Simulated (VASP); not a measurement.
**ZrS2: single point with HSE06**

Crystal: ZrS2.

```
Zr S
1.0
     3.63766    0.00000    0.00000
    -1.81883    3.15030    0.00000
     0.00000    0.00000    5.79829
Zr S
1 2
Direct
  0.00000 0.00000 0.00000
  0.33333 0.66667 0.25122
  0.66667 0.33333 0.74878
```

This cell differs from its parent crystal: strain -1.0%.

```
Program                            : VASP 6.6.1
Task                               : single point
Functional                         : HSE06
Potentials or basis                : VASP PAW PBE potentials, release 64 (Zr_sv, S)
Cutoff                             : 400 eV
k mesh                             : 6 × 6 × 4
Occupations                        : gaussian, width 0.01 eV
Spin                               : no spin polarisation
Dipole correction                  : no
Grid for exact exchange (PRECFOCK) : Normal
Further INCAR settings             : ALGO = Normal; EDIFF = 1e-06; NBANDS = 19
Share of exact exchange            : 0.25
Screening parameter                : 0.2079 1/Å
```

```yaml
Pressure: 1.4 GPa
Largest_force: 0.188 eV/Å
Band_gap_on_the_k_mesh: 1.53 eV (least direct gap 2.37 eV)
```

Forces on the atoms (eV/Å):
```
Zr   0.000  0.000  0.000
S    0.000  0.000 -0.188
S    0.000  0.000  0.188
```

Stress tensor (GPa, compression positive):
```
1.62 0.00 0.00
0.00 1.62 0.00
0.00 0.00 1.00
```

Levels at points of the mesh, in eV from the valence-band top:
```
           k point  band 9  band 10  band 11  band 12  band 13  band 14  band 15  band 16
(0.00, 0.00, 0.00)   -3.22    -0.18    -0.18     0.00     2.37     2.37     3.18     5.76
(0.50, 0.00, 0.00)   -2.89    -2.87    -2.27    -1.53     1.72     4.35     4.71     6.82
(0.00, 0.00, 0.50)   -3.16    -2.17    -0.37    -0.37     2.32     2.32     3.59     6.27
(0.50, 0.00, 0.50)   -3.09    -2.70    -1.17    -0.96     1.53     4.33     4.71     6.17
```

It took 92 min on 1 thread of Intel Xeon 8259CL (shared host), peak memory 0.28 GiB.

Caveat: the cell differs from its parent crystal (strain -1.0%); the PAW data sets were made with another functional, which shifts forces and pressure a little; this functional lacks dispersion, which binds layers or chains, so the pressure and a relaxed spacing across them are unreliable. A k mesh can miss the band edges.
